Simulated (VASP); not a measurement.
A run of VASP 6.6.1:

The input INCAR:

```
SYSTEM = CsH
PREC = Accurate ; ENCUT = 500
EDIFF = 1E-6 ; ISMEAR = 0
SIGMA = 0.01 ; LREAL = .FALSE.
LASPH = .TRUE. ; NELM = 120
ALGO = Normal ; ISIF = 2
LWAVE = .FALSE. ; LCHARG = .FALSE.
GGA = PS ; NBANDS = 18
GGA_COMPAT = .FALSE.
```

KPOINTS

```
Automatic mesh
0
G
  3 3 2
  0 0 0
```

File POSCAR:

```
CsH
1.0
    5.3394202767     -0.0000000001      0.0000000000
   -2.6697101383      4.6240736011      0.0000000000
    0.0000000000      0.0000000000      6.3516047824
Cs H
2 2
Direct
    0.3333333333      0.6666666667     -0.0624994659
    0.6666666667      0.3333333333      0.4375005341
    0.3333333333      0.6666666667      0.4374994659
    0.6666666667      0.3333333333      0.9374994659
```

Potentials or basis: VASP PAW PBE potentials, release 64 (Cs_sv, H).

Command:

```bash
$ cat potpaw_PBE.64/Cs_sv/POTCAR potpaw_PBE.64/H/POTCAR > POTCAR
$ mpirun -np 1 vasp_std > vasp.out
```

Hardware: 1 thread of Intel Xeon 8259CL, on a shared host.

Question: Estimate the wall time of this run.

Answer: It took 30 s on 1 thread of Intel Xeon 8259CL (shared host), peak memory 0.25 GiB. Counts: scf iterations 15, k points 6.
